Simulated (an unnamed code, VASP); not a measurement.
Pb in VASP and in the unnamed code

File POSCAR:

```
Pb
1.0
    0.0000000000      3.4765015637      3.4765015637
    3.4765015637      0.0000000000      3.4765015637
    3.4765015637      3.4765015637      0.0000000000
Pb
2
Direct
    0.1250000000      0.1250000000      0.1250000000
    0.8750000000      0.8750000000      0.8750000000
```

Contents of INCAR.step1:

```
PREC = Accurate ; ENCUT = 520
ISMEAR = -1 ; SIGMA = 0.1
LREAL = F ; LASPH = T
NELM = 100 ; NBANDS = 21
GGA = PE ; ALGO = Normal
EDIFF = 1E-4 ; LWAVE = T
LCHARG = F
```

INCAR.step2

```
PREC = Accurate ; ENCUT = 520
EDIFF = 1E-7 ; ISMEAR = -1
SIGMA = 0.1 ; LREAL = F
LASPH = T ; NELM = 100
ALGO = Normal ; ISIF = 2
LWAVE = F ; LCHARG = F
METAGGA = R2SCAN ; LMIXTAU = T
NBANDS = 21 ; ISTART = 1
```

The input KPOINTS:

```
regular mesh
0
Gamma
  9 9 9
```

Input for the unnamed code:

```yaml
crystal:
  lattice:
    - [0.0, 3.4765015637, 3.4765015637]
    - [3.4765015637, 0.0, 3.4765015637]
    - [3.4765015637, 3.4765015637, 0.0]
  atoms:
    - { symbol: Pb, position: [0.125, 0.125, 0.125] }
    - { symbol: Pb, position: [0.875, 0.875, 0.875] }
hamiltonian:
  xc: r2scan
  pseudopotentials:
    kind: paw
    paw:
      Pb: "pseudopotentials/Pb.paw"
basis:
  ecutwfc: 500
  fft_grid_basis: typed
kpoints:
  mp_grid: { grid: [9, 9, 9], shift: [0, 0, 0] }
magnetization:
  spin_polarized: false
scf:
  occupations: { method: fermi_dirac, width: 0.1 }
  lower_state_search: "off"
output:
  stress: true
  write_density: true
  write_potential: true
  elf: true
  volumetric_format: npy
```

Alike in both runs: task single point; functional r2SCAN; k mesh 9 × 9 × 9; occupations fermi-dirac, width 0.1 eV; no spin polarisation.

```csv
,VASP,unnamed code
version,VASP 6.6.1,unnamed code
potentials or method,"VASP PAW PBE potentials, release 64 (Pb_d)","plane waves (500 eV) with PAW, scalar-relativistic"
plane-wave cutoff (eV),520,500
valence electrons in the cell,28,28
```

```csv
,VASP,unnamed code,unnamed code less VASP
pressure (GPa),0.0,0.0,+0.02
```

VASP's potentials were made for PBE, not for r2SCAN.

Neither program's run includes spin-orbit coupling.

Cost of the runs:

- unnamed code: 15 s of wall time on 1 thread of an Intel Xeon Platinum 8259CL (Skylake/Cascade Lake), started by `dft run input.yaml --threads 1 --pin off --max-ram 3584MiB --backend cpu --events-out ev --progress --plain --runs-dir out`.

Each run was timed once on a host shared with other jobs, which can slow it. A run may also have computed things that aren't shown. The unnamed code was a development build. These times show the scale of the cost.
